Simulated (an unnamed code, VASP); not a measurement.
# CrO2 in VASP and in the unnamed code

```xyz
12
Lattice="9.1723 0.0000 0.0000 0.0000 2.9111 0.0000 0.0000 0.0000 4.7741" Properties=species:S:1:pos:R:3 pbc="T T T"
Cr    5.8657    2.1833    2.2060
Cr    1.2796    2.1833    4.9551
Cr    3.3066    0.7278    2.5681
Cr    7.8927    0.7278   -0.1810
O     2.5021    2.1833    1.5842
O     7.0882    2.1833    0.8028
O     6.6702    0.7278    3.1899
O     2.0841    0.7278    3.9713
O     4.2858    2.1833    3.3290
O     8.8720    2.1833    3.8321
O     4.8865    0.7278    1.4451
O     0.3003    0.7278    0.9420
```

Alike in both runs: functional PBE; k mesh 2 × 6 × 4; occupations gaussian, width 0.1 eV; collinear spin.

The unnamed code relaxed the structure, and its values are those at the end. VASP's run is a single point on that final structure, the one shown.

|  | VASP | unnamed code |
| --- | --- | --- |
| version | VASP 6.6.1 | unnamed code |
| potentials or method | VASP PAW PBE potentials, release 64 (Cr_pv, O) | scalar-relativistic, plane waves, PAW |
| plane-wave cutoff (eV) | 520 | 420 |
| valence electrons in the cell | 96 | 104 |

|  | VASP | unnamed code | unnamed code less VASP |
| --- | --- | --- | --- |
| gap on the k mesh at the Fermi level (eV) | none | none | - |
| pressure (GPa) | 0.7 | 0.0 | -0.73 |
| rms of the force components (eV/Å) | 0.036 | 0.014 | -0.0222 |
| net moment per atom (μB) | 0.67 | 0.67 | 0.000 |
| size of the moment on the site where the two differ most (μB) | 2.09 | 1.71 | -0.382 |

Site moments also hang on the region over which each program counts them. A gap of «none» marks a metal or a gap that the smearing closes. The functional is the same, so the differences come from potentials, cutoffs and numerics. VASP's potentials hold 96 valence electrons a cell and the unnamed code's 104, so a difference there can come from the potentials and not from the codes.

Cost of the runs:

|  | VASP | unnamed code |
| --- | --- | --- |
| wall time | not given | 268 s |
| run on | 1 core | 1 thread |
| processor | virtual AMD Turin | Intel Xeon Platinum 8259CL (Skylake/Cascade Lake) |
| launch command | `mpirun -np 1 vasp_std > vasp.out` | `dft run input.yaml --threads 1 --pin off --max-ram 2560MiB --backend cpu --events-out ev --progress --plain --runs-dir out` |

Each run was timed once on a host shared with other jobs, which can slow it. The unnamed code's time covers its whole relaxation, of 8 steps. The unnamed code was a development build. These times show the scale of the cost.
